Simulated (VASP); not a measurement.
A run of VASP 6.6.1 is set up as follows.

Contents of INCAR:

```
PREC = Accurate ; ENCUT = 500
EDIFF = 1E-7 ; ISMEAR = -1
SIGMA = 0.02 ; LREAL = False
LASPH = True ; NELM = 120
ALGO = Normal ; ISIF = 3
LWAVE = False ; LCHARG = False
GGA = PE ; IBRION = 2
NSW = 80 ; EDIFFG = -0.03
GGA_COMPAT = False ; NELMIN = 4
```

KPOINTS

```
regular mesh
0
Gamma
  4 4 4
```

POSCAR

```
In3As
1.0
    4.6700000000      0.0000000000      0.0000000000
    0.0000000000      4.6700000000      0.0000000000
    0.0000000000      0.0000000000      4.6700000000
As In
1 3
Direct
    0.0000000000      0.0000000000      0.0000000000
    0.0000000000      0.5000000000      0.5000000000
    0.5000000000      0.0000000000      0.5000000000
    0.5000000000      0.5000000000      0.0000000000
```

Potentials or basis: VASP PAW PBE potentials, release 64 (As, In_d).

Run with:

```sh
$ cat potpaw_PBE.64/As/POTCAR potpaw_PBE.64/In_d/POTCAR > POTCAR
$ mpirun -np 1 vasp_std > vasp.out
```

(1) Predict the band gap on the k mesh.

## Answers

(1) zero (bands 22 and 23 overlap by 3.81 eV).

Caveat: the relaxation stopped at its first step, so nothing moved; spin-orbit coupling is left out, which moves the levels of the heavy elements.

Time and hardware: the PBE cell relaxation behind this (4 atoms in its input) needed 60 s of wall time on one MPI rank of Intel Xeon 8481C. The host was shared, so the time is rough.
